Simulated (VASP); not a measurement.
# MgO (Fm-3m) in VASP: settings compared

Aim: see how the results for MgO move with the level of theory and the settings. Levels: PBEsol, r2SCAN. Tasks: relaxation of cell and atoms, single point.

Everything below comes from runs of VASP 6.6.1. Logs are shortened: lines on timing, memory, paths and dates and some standing lists are left out, and cuts for length are marked.

## Step 1: The cell of the first run

The structure is cubic, space group Fm-3m (No. 225). Conventional cell: a = 4.217 Å, b = 4.217 Å, c = 4.217 Å, α = 90.00°, β = 90.00°, γ = 90.00°. Mg (site symmetry m-3m) has 6 O at 2.11 Å within 2.8 Å. O (site symmetry m-3m) has 6 Mg at 2.11 Å within 2.8 Å.

## Step 2: Relaxation of cell and atoms, PBEsol

Contents of INCAR:

```
PREC     = Accurate       # precision mode
ENCUT    = 600            # plane-wave cutoff, eV
EDIFF    = 1E-7           # SCF threshold, eV
ISMEAR   = 0              # smearing method
SIGMA    = 0.02           # smearing width, eV
LREAL    = False          # projectors in reciprocal space
LASPH    = True           # aspherical terms in the spheres
NELM     = 120            # most SCF steps
ALGO     = Normal         # electronic algorithm
ISIF     = 3              # what is computed and relaxed
LWAVE    = False          # write WAVECAR
LCHARG   = False          # write CHGCAR
GGA      = PS             # functional
IBRION   = 2              # ionic algorithm
NSW      = 100            # ionic steps
EDIFFG   = -0.005         # ionic threshold
GGA_COMPAT= False        
NELMIN   = 4
```

Contents of KPOINTS:

```
Automatic mesh
0
Gamma
  10 10 10
```

Contents of POSCAR:

```
MgO
1.0
    0.0000000000      2.1085000000      2.1085000000
    2.1085000000      0.0000000000      2.1085000000
    2.1085000000      2.1085000000      0.0000000000
Mg O
1 1
Direct
    0.0000000000      0.0000000000      0.0000000000
    0.5000000000      0.5000000000      0.5000000000
```

Potentials or basis: VASP PAW PBE potentials, release 64 (Mg, O).

Started as:

```
$ cat potpaw_PBE.64/Mg/POTCAR potpaw_PBE.64/O/POTCAR > POTCAR
$ mpirun -np 1 vasp_std > vasp.out
```

OUTCAR:

```text
PREC = Accurate
   ENCUT = 600
   EDIFF = 1E-7
   ISMEAR = 0
   LREAL = False
   LASPH = True
   NELM = 120
   ISIF = 3
   GGA = PS
   IBRION = 2
   NSW = 100
   EDIFFG = -0.005
   NELMIN = 4

 ion  position               nearest neighbor table
   1  0.000  0.000  0.000-   2 2.11   2 2.11   2 2.11   2 2.11   2 2.11   2 2.11
   2  0.500  0.500  0.500-   1 2.11   1 2.11   1 2.11   1 2.11   1 2.11   1 2.11

  LATTYP: Found a face centered cubic cell.
 ALAT       =     4.2170000000

  Lattice vectors:

 A1 = (   0.0000000000,   2.1085000000,   2.1085000000)
 A2 = (   2.1085000000,   0.0000000000,   2.1085000000)
 A3 = (   2.1085000000,   2.1085000000,   0.0000000000)

Analysis of symmetry for initial positions (statically):
=====================================================================
 Subroutine PRICEL returns:
 Original cell was already a primitive cell.

 Routine SETGRP: Setting up the symmetry group for a
 face centered cubic supercell.

 Subroutine GETGRP returns: Found 48 space group operations
 (whereof 48 operations were pure point group operations)
 out of a pool of 48 trial point group operations.

The static configuration has the point symmetry O_h .

Analysis of symmetry for dynamics (positions and initial velocities):
=====================================================================
 Subroutine PRICEL returns:
 Original cell was already a primitive cell.

 Routine SETGRP: Setting up the symmetry group for a
 face centered cubic supercell.

 Subroutine GETGRP returns: Found 48 space group operations
 (whereof 48 operations were pure point group operations)
 out of a pool of 48 trial point group operations.

The dynamic configuration has the point symmetry O_h .

 Subroutine INISYM returns: Found 48 space group operations
 (whereof 48 operations are pure point group operations),
 and found     1 'primitive' translations

----------------------------------------------------------------------------------------

                                     Primitive cell

  volume of cell :      18.7478

  direct lattice vectors                    reciprocal lattice vectors
     0.000000000  2.108500000  2.108500000    -0.237135404  0.237135404  0.237135404
     2.108500000  0.000000000  2.108500000     0.237135404 -0.237135404  0.237135404
     2.108500000  2.108500000  0.000000000     0.237135404  0.237135404 -0.237135404

  length of vectors
     2.981869296  2.981869296  2.981869296     0.410730569  0.410730569  0.410730569

  position of ions in fractional coordinates (direct lattice)
     0.000000000  0.000000000  0.000000000
     0.500000000  0.500000000  0.500000000

  ion indices of the primitive-cell ions
   primitive index   ion index
                 1           1
                 2           2

----------------------------------------------------------------------------------------

 KPOINTS: Automatic mesh

Automatic generation of k-mesh.
 Grid dimensions read from file:
 generate k-points for:   10   10   10

 Generating k-lattice:

  Cartesian coordinates                     Fractional coordinates (reciprocal lattice)
    -0.023713540  0.023713540  0.023713540     0.100000000  0.000000000  0.000000000
     0.023713540 -0.023713540  0.023713540     0.000000000  0.100000000  0.000000000
     0.023713540  0.023713540 -0.023713540     0.000000000  0.000000000  0.100000000

  Length of vectors
     0.041073057  0.041073057  0.041073057

  Shift w.r.t. Gamma in fractional coordinates (k-lattice)
     0.000000000  0.000000000  0.000000000

 Subroutine IBZKPT returns following result:
 ===========================================

 Found     47 irreducible k-points:

 Following reciprocal coordinates:
            Coordinates               Weight
  0.000000  0.000000  0.000000      1.000000
  0.100000  0.000000  0.000000      8.000000
  0.200000  0.000000  0.000000      8.000000
  0.300000  0.000000  0.000000      8.000000
  0.400000  0.000000  0.000000      8.000000
  0.500000  0.000000  0.000000      4.000000
[... 16 lines left out ...]
  0.300000  0.300000  0.000000      6.000000
  0.400000  0.300000  0.000000     24.000000
 [... further k-points ...]
   k-points           NKPTS =     47   k-points in BZ     NKDIM =     47   number of bands    NBANDS=      8
   number of dos      NEDOS =    301   number of ions     NIONS =      2
   total plane-waves  NPLWV =  13824
   dimension x,y,z NGX =    24 NGY =   24 NGZ =   24
   dimension x,y,z NGXF=    48 NGYF=   48 NGZF=   48
   ions per type =               1   1
   NGX,Y,Z   is equivalent  to a cutoff of  13.38, 13.38, 13.38 a.u.
   NGXF,Y,Z  is equivalent  to a cutoff of  26.76, 26.76, 26.76 a.u.
 SYSTEM =  unknown system
   PREC   = accura    normal or accurate (medium, high low for compatibility)
   ISTART =      0    job   : 0-new  1-cont  2-samecut
   ICHARG =      2    charge: 1-file 2-atom 10-const
   ISPIN  =      1    spin polarized calculation?
   LNONCOLLINEAR =      F non collinear calculations
   LSORBIT =      F    spin-orbit coupling
   LASPH  =      T    aspherical Exc in radial PAW
   ENCUT  =  600.0 eV  44.10 Ry    6.64 a.u.   5.96  5.96  5.96*2*pi/ulx,y,z
   NELM   =    120;   NELMIN=  4; NELMDL= -5     # of ELM steps
   EDIFF  = 0.1E-06   stopping-criterion for ELM
   LREAL  =      F    real-space projection
   EDIFFG = -.5E-02   stopping-criterion for IOM
   NSW    =    100    number of steps for IOM
   IBRION =      2    ionic relax: 0-MD 1-quasi-New 2-CG
   NFREE  =      1    steps in history (QN), initial steepest desc. (CG)
   ISIF   =      3    stress and relaxation
   ISYM   =      2    0-nonsym 1-usesym 2-fastsym
   POTIM  = 0.5000    time-step for ionic-motion
   TEBEG  =    0.0;   TEEND  =   0.0 temperature during run
   PSTRESS=    0.0 pullay stress
   NELECT =       8.0000    total number of electrons
   NUPDOWN=      -1.0000    fix difference up-down
   EMIN   =  10.00;   EMAX   =-10.00  energy-range for DOS
   EFERMI =   0.00;   METHOD = LEGACY
   ISMEAR =     0;   SIGMA  =   0.02  broadening in eV -4-tet -1-fermi 0-gaus
   EFERMI_NEDOS =   21; number of points for ismear=-14 and -15
   IALGO  =     38    algorithm
   IMIX   =      4    mixing-type and parameters
     AMIX     =   0.40;   BMIX     =  1.00
     AMIX_MAG =   1.60;   BMIX_MAG =  1.00
  volume/ion in A,a.u.               =       9.37        63.26
  Fermi-wavevector in a.u.,A,eV,Ry     =   1.232503  2.329092 20.668107  1.519063
  Thomas-Fermi vector in A             =   2.367270
   LORBIT       =      0    0 simple, 1 ext, 2 COOP (PROOUT), +10 PAW based schemes
   GGA     = PS    functional components
   LHFCALC =     F    Hartree Fock is set to
   AEXX    =    0.0000 exact exchange contribution
   IVDW    =     0    specifies the selected vdW correction
   LEPSILON=     F    determine dielectric tensor
   LRPA    =     F    only Hartree local field effects (RPA)
 conjugate gradient relaxation of ions
 non-spin polarized calculation
 Gauss-broadening in eV      SIGMA  =   0.02
  energy-cutoff  :      600.00
  volume of cell :       18.75
 maximum number of plane-waves:       636
   NGX = 11   NGY = 11   NGZ = 11

--------------------------------------- Ionic step        1  -------------------------------------------

 number of electron       8.0000005 magnetization

 Free energy of the ion-electron system (eV)
  ---------------------------------------------------
  ext. energy  EPLUGINS =         0.00000000
  ---------------------------------------------------
  free energy    TOTEN  =       -12.51533633 eV

  energy without entropy =      -12.51533633  energy(sigma->0) =      -12.51533633

------------------------ aborting loop because EDIFF is reached ----------------------------------------

  FORCE on cell =-STRESS in cart. coord.  units (eV):
  Direction    XX          YY          ZZ          XY          YZ          ZX
  --------------------------------------------------------------------------------------
  -------------------------------------------------------------------------------------
  Total       -0.1211676     -0.1211676     -0.1211676      0.0000000      0.0000000      0.0000000
  in kB      -10.3549062    -10.3549062    -10.3549062      0.0000000      0.0000000      0.0000000
  external PRESSURE =     -10.3549062 kB  Pullay stress =       0.0000000 kB

 VOLUME and BASIS-vectors are now :
 -----------------------------------------------------------------------------
  energy-cutoff  :      600.00
  volume of cell :       18.75
      direct lattice vectors                 reciprocal lattice vectors
     0.000000000  2.108500000  2.108500000    -0.237135404  0.237135404  0.237135404
     2.108500000  0.000000000  2.108500000     0.237135404 -0.237135404  0.237135404
     2.108500000  2.108500000  0.000000000     0.237135404  0.237135404 -0.237135404
[... 37 lines left out ...]
 POSITION                                       TOTAL-FORCE (eV/Angst)
 -----------------------------------------------------------------------------------
      0.00000      0.00000      0.00000         0.000000      0.000000     -0.000000
      2.10234      2.10234      2.10234        -0.000000     -0.000000      0.000000
 -----------------------------------------------------------------------------------
    total drift:                               -0.000000     -0.000000      0.000000

  FREE ENERGIE OF THE ION-ELECTRON SYSTEM (eV)
  ---------------------------------------------------
  free  energy   TOTEN  =       -12.5156881946 eV

  energy  without entropy=      -12.5156881946  energy(sigma->0) =      -12.51568819

--------------------------------------- Ionic step        3  -------------------------------------------

 number of electron       8.0000005 magnetization

 Free energy of the ion-electron system (eV)
  ---------------------------------------------------
  ext. energy  EPLUGINS =         0.00000000
  ---------------------------------------------------
  free energy    TOTEN  =       -12.51573475 eV

  energy without entropy =      -12.51573475  energy(sigma->0) =      -12.51573475

 E-fermi :   3.2764     XC(G=0): -11.3246

 val. band max:        3.0881591463   @ k =   0.0000   0.0000   0.0000
 cond. band min:       7.7532905263   @ k =   0.0000   0.0000   0.0000
 fundamental gap:      4.6651313799
 Fermi energy:         3.2764047895

 k-point     1 :       0.0000    0.0000    0.0000
  band No.  band energies     occupation
      1     -14.1326      2.00000
      2       3.0882      2.00000
      3       3.0882      2.00000
      4       3.0882      2.00000
      5       7.7533      0.00000
      6      18.7394      0.00000
      7      18.7394      0.00000
      8      18.7394      0.00000

 k-point     2 :       0.1000    0.0000    0.0000
  band No.  band energies     occupation
      1     -14.0244      2.00000
      2       2.4241      2.00000
      3       3.0190      2.00000
      4       3.0190      2.00000
      5       8.3871      0.00000
      6      17.4768      0.00000
      7      18.9820      0.00000
      8      18.9820      0.00000
[... 221 lines left out ...]
 k-point    23 :       0.3000    0.3000    0.0000
  band No.  band energies     occupation
      1     -13.1153      2.00000
      2      -0.1161      2.00000
      3       2.1345      2.00000
      4       2.1345      2.00000
      5      11.8879      0.00000
      6      13.3325      0.00000
      7      17.4304      0.00000
      8      20.9228      0.00000

 k-point    24 :       0.4000    0.3000    0.0000
  band No.  band energies     occupation
      1     -12.8601      2.00000
      2      -0.5488      2.00000
      3       1.7606      2.00000
      4       1.9850      2.00000
      5      12.5824      0.00000
      6      13.1079      0.00000
      7      16.6009      0.00000
      8      21.1730      0.00000

 [... further k-points ...]

------------------------ aborting loop because EDIFF is reached ----------------------------------------

  FORCE on cell =-STRESS in cart. coord.  units (eV):
  Direction    XX          YY          ZZ          XY          YZ          ZX
  --------------------------------------------------------------------------------------
  -------------------------------------------------------------------------------------
  Total        0.0004071      0.0004071      0.0004071      0.0000000      0.0000000     -0.0000000
  in kB        0.0350178      0.0350178      0.0350178      0.0000000      0.0000000     -0.0000000
  external PRESSURE =       0.0350178 kB  Pullay stress =       0.0000000 kB

 VOLUME and BASIS-vectors are now :
 -----------------------------------------------------------------------------
  energy-cutoff  :      600.00
  volume of cell :       18.63
      direct lattice vectors                 reciprocal lattice vectors
     0.000000000  2.103899258  2.103899258    -0.237653965  0.237653965  0.237653965
     2.103899258  0.000000000  2.103899258     0.237653965 -0.237653965  0.237653965
     2.103899258  2.103899258  0.000000000     0.237653965  0.237653965 -0.237653965

 POSITION                                       TOTAL-FORCE (eV/Angst)
 -----------------------------------------------------------------------------------
      0.00000      0.00000      0.00000         0.000000      0.000000     -0.000000
      2.10390      2.10390      2.10390        -0.000000     -0.000000      0.000000
 -----------------------------------------------------------------------------------
    total drift:                               -0.000000     -0.000000      0.000000

  FREE ENERGIE OF THE ION-ELECTRON SYSTEM (eV)
  ---------------------------------------------------
  free  energy   TOTEN  =       -12.5157347472 eV

  energy  without entropy=      -12.5157347472  energy(sigma->0) =      -12.51573475

 reached required accuracy - stopping structural energy minimisation
```

It took 12 s on 1 thread of Intel Xeon (Emerald Rapids), shared host; peak memory 0.15 GiB.

Results:

```yaml
Free_energy: -12.5157 eV
Relaxed_volume: 9.31 Å³/atom
Relaxed_cell: a = 2.975 Å, b = 2.975 Å, c = 2.975 Å, α = 60.00°, β = 60.00°, γ = 60.00°
Space_group_after_relaxing_to_0.1_Å: Fm-3m (No. 225)
Energy_gained_by_relaxing: 0.2 meV/atom
Ionic_steps: 3
Pressure_after_relaxing: 0.0 GPa
Band_gap_on_the_k_mesh: 4.67 eV
```

The path:
```csv
step,energy change (eV),largest force (eV/Å),pressure (GPa),volume (Å³)
1,0.0000,0.0000,-1.04,18.75
2,-0.0004,0.0000,0.36,18.58
3,-0.0004,0.0000,0.00,18.63
```

Final structure:
```
Mg O
1.0
     0.00000    2.10390    2.10390
     2.10390    0.00000    2.10390
     2.10390    2.10390    0.00000
Mg O
1 1
Direct
  0.00000 0.00000 0.00000
  0.50000 0.50000 0.50000
```

Caveat: the PAW data sets were made with another functional, which shifts forces and pressure a little.

(Continued in part 2 of 2.)
